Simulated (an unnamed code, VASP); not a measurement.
# Zn2InO in VASP and in the unnamed code

File INCAR:

```
PREC = Accurate
ENCUT = 520
EDIFF = 1E-6
ISMEAR = 0
SIGMA = 0.1
LREAL = False
LASPH = True
NELM = 150
ALGO = Normal
ISIF = 2
LWAVE = False
LCHARG = True
ISPIN = 2
MAGMOM = 0 0 0 1
LORBIT = 11
GGA = PE
LELF = True
LVHAR = True
NBANDS = 34
```

The input KPOINTS:

```
Automatic mesh
0
Gamma
  6 6 4
```

Contents of POSCAR:

```
Zn2InO
1.0
    3.2192726862      0.0000000000      0.0000000000
    0.0000000000      3.2192726862      0.0000000000
    0.0000000000      0.0000000000      6.8188161400
Zn In O
2 1 1
Direct
    0.5000000000      0.0000000000      0.8236487700
    0.0000000000      0.5000000000      0.1763512300
    0.5000000000      0.5000000000      0.5000000000
    0.0000000000      0.0000000000      0.0000000000
```

Input for the unnamed code:

```yaml
crystal:
  lattice:
    - [3.2192726862, 0.0, 0.0]
    - [0.0, 3.2192726862, 0.0]
    - [0.0, 0.0, 6.81881614]
  atoms:
    - { symbol: Zn, position: [0.5, 0.0, 0.82364877] }
    - { symbol: Zn, position: [0.0, 0.5, 0.17635123] }
    - { symbol: In, position: [0.5, 0.5, 0.5] }
    - { symbol: O, position: [0.0, 0.0, 0.0], spin: 1.0 }
basis:
  ecutwfc: 420
kpoints:
  mp_grid: { grid: [6, 6, 4] }
hamiltonian:
  xc: pbe
scf:
  occupations: { method: gaussian, width: 0.1 }
  lower_state_search: "off"
output:
  forces: true
  stress: true
  eigenvalues: true
  populations: true
magnetization:
  spin_polarized: true
```

Alike in both runs: task single point; functional PBE; k mesh 6 × 6 × 4; occupations gaussian, width 0.1 eV; collinear spin.

|  | VASP | unnamed code |
| --- | --- | --- |
| version | VASP 6.6.1 | unnamed code |
| potentials or method | VASP PAW PBE potentials, release 64 (Zn, In_d, O) | scalar-relativistic, plane waves, PAW |
| plane-wave cutoff (eV) | 520 | 420 |
| valence electrons in the cell | 43 | 43 |

|  | VASP | unnamed code | unnamed code less VASP |
| --- | --- | --- | --- |
| gap on the k mesh at the Fermi level (eV) | none | none | - |
| pressure (GPa) | 0.4 | 0.0 | -0.33 |
| traceless stress, the component that is largest in VASP (GPa) | 0.05 | 0.03 | -0.028 |
| rms of the force components (eV/Å) | 0.028 | 0.003 | -0.0250 |
| net moment per atom (μB) | 0.00 | 0.00 | 0.000 |

Atom by atom the forces differ by 0.025 eV/Å (rms over components). A gap of «none» marks a metal or a gap that the smearing closes. The functional is the same, so the differences come from potentials, cutoffs and numerics. The unnamed code's warnings: seeded moment not kept.

Cost of the runs:

|  | VASP | unnamed code |
| --- | --- | --- |
| wall time | not given | 11 s |
| run on | 1 core | 1 thread |
| processor | Intel Xeon 8259CL | Intel Xeon 6975P-C (Granite Rapids) |
| launch command | `mpirun -np 1 vasp_std > vasp.out` | `dft run input.yaml --threads 1 --pin off --max-ram 2560MiB --backend cpu --events-out ev --progress --plain --runs-dir out` |

Each run was timed once on a shared host, so it is rough. A run may also have computed things that aren't shown. The unnamed code was a development build. These times show the scale of the cost.
